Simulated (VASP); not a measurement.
Wanted: the native input for a VASP 6.6.1 run.

```
Task                   : single point
Functional             : r2SCAN
Potentials or basis    : VASP PAW PBE potentials, release 64 (Fe, P, Na_pv)
Cutoff                 : 520 eV
k mesh                 : 5 × 5 × 3
Occupations            : fermi-dirac, width 0.1472 eV
Spin                   : no spin polarisation
Hubbard terms          : Fe d U = 4.0 eV
Dipole correction      : no
Further INCAR settings : ALGO = Normal; EDIFF = 1e-06; NBANDS = 24
```

Crystal: NaFe2P2.

```
CELL_PARAMETERS angstrom
1.82219 3.15613 0.00000
-1.82219 3.15613 0.00000
0.00000 0.00000 6.92056
ATOMIC_POSITIONS crystal
Fe 0.33333 0.33333 0.62046
Fe 0.66667 0.66667 0.37954
P 0.33333 0.33333 0.29393
P 0.66667 0.66667 0.70607
Na 0.00000 0.00000 0.00000
```

These files were run (other wordings do the same):

POSCAR

```
NaFe2P2
1.0
    1.8221929810      3.1561308242      0.0000000000
   -1.8221929810      3.1561308242      0.0000000000
    0.0000000000      0.0000000000      6.9205626128
Fe P Na
2 2 1
Direct
    0.3333333333      0.3333333333      0.6204629485
    0.6666666667      0.6666666667      0.3795370515
    0.3333333333      0.3333333333      0.2939336116
    0.6666666667      0.6666666667      0.7060663884
    0.0000000000      0.0000000000      0.0000000000
```

INCAR.step1

```
SYSTEM = NaFe2P2
  PREC = Accurate
  ENCUT = 520
  ISMEAR = -1
  SIGMA = 0.1472
  LREAL = .FALSE.
  LASPH = .TRUE.
  NELM = 150
  LMAXMIX = 4
  LDAU = .TRUE.
  LDAUTYPE = 2
  LDAUL = 2 -1 -1
  LDAUU = 4 0 0
  LDAUJ = 0 0 0
  NBANDS = 24
  GGA = PE
  ALGO = Normal
  EDIFF = 1E-4
  LWAVE = .TRUE.
  LCHARG = .FALSE.
```

INCAR.step2

```
SYSTEM = NaFe2P2
  PREC = Accurate
  ENCUT = 520
  EDIFF = 1E-6
  ISMEAR = -1
  SIGMA = 0.1472
  LREAL = .FALSE.
  LASPH = .TRUE.
  NELM = 150
  ALGO = Normal
  ISIF = 2
  LWAVE = .FALSE.
  LCHARG = .FALSE.
  LMAXMIX = 4
  LDAU = .TRUE.
  LDAUTYPE = 2
  LDAUL = 2 -1 -1
  LDAUU = 4 0 0
  LDAUJ = 0 0 0
  LDAUPRINT = 1
  METAGGA = R2SCAN
  LMIXTAU = .TRUE.
  NBANDS = 24
  ISTART = 1
```

KPOINTS

```
Automatic mesh
0
G
  5 5 3
  0 0 0
```

Potentials or basis: VASP PAW PBE potentials, release 64 (Fe, P, Na_pv).

Launch:

```sh
$ cat potpaw_PBE.64/Fe/POTCAR potpaw_PBE.64/P/POTCAR potpaw_PBE.64/Na_pv/POTCAR > POTCAR
$ cp INCAR.step1 INCAR
$ mpirun -np 1 vasp_std > vasp.out
$ cp INCAR.step2 INCAR
$ mpirun -np 1 vasp_std > vasp.out
```

Results of the run:

```json
{"Pressure": "-1.6 GPa", "Largest force": "0.290 eV/Å", "Band gap on the k mesh": "zero (an odd number of electrons rules out a gap without spin polarisation)"}
```

Caveat: the k points lie up to 0.40 Å⁻¹ apart, too coarse for converged energies and pressures of a metal; the PAW data sets were made with another functional, which shifts forces and pressure a little; the run has no spin polarisation; U without spin polarisation on a metal has little footing; the U is typed as a test and isn't derived for this compound.

Run time: 5.9 min on 1 thread of Oxide Virtual Turin-like Processor (shared host), peak memory 0.18 GiB.
